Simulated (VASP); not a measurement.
Here is a VASP 6.6.1 calculation.

The input INCAR:

```
SYSTEM = Na
  ALGO = Normal
  EDIFF = 1E-6
  ENCUT = 520
  GGA = CA
  ISIF = 2
  ISMEAR = -1
  LASPH = .True.
  LCHARG = .False.
  LREAL = .False.
  LWAVE = .False.
  NBANDS = 22
  NELM = 60
  PREC = Accurate
  SIGMA = 0.1
```

The input KPOINTS:

```
k-points
0
Gamma
  11 11 3
  0 0 0
```

The input POSCAR:

```
Na
1.0
    3.5759668109      0.0000000000      0.0000000000
   -1.7879834055      3.0968781013      0.0000000000
    0.0000000000      0.0000000000     11.6082462497
Na
4
Direct
    0.0000000000      0.0000000000      0.0000000000
    0.0000000000      0.0000000000      0.5000000000
    0.3333333333      0.6666666667      0.2500000000
    0.6666666667      0.3333333333      0.7500000000
```

Potentials or basis: VASP PAW LDA potentials, release 64 (Na_pv).

The run is started by

```sh
$ cat potpaw_LDA.64/Na_pv/POTCAR > POTCAR
$ mpirun -np 1 vasp_std > vasp.out
```

(1) What does it give for the pressure?

(2) Predict the band gap on the k mesh.

## Answers

(1) 0.4 GPa.

(2) zero (bands 14 and 15 overlap by 3.71 eV).

Run time: the LDA single point behind this (4 atoms in its input) took 91 s of wall time on one MPI rank of Intel Xeon 8259CL. The host was shared, so the time is rough.
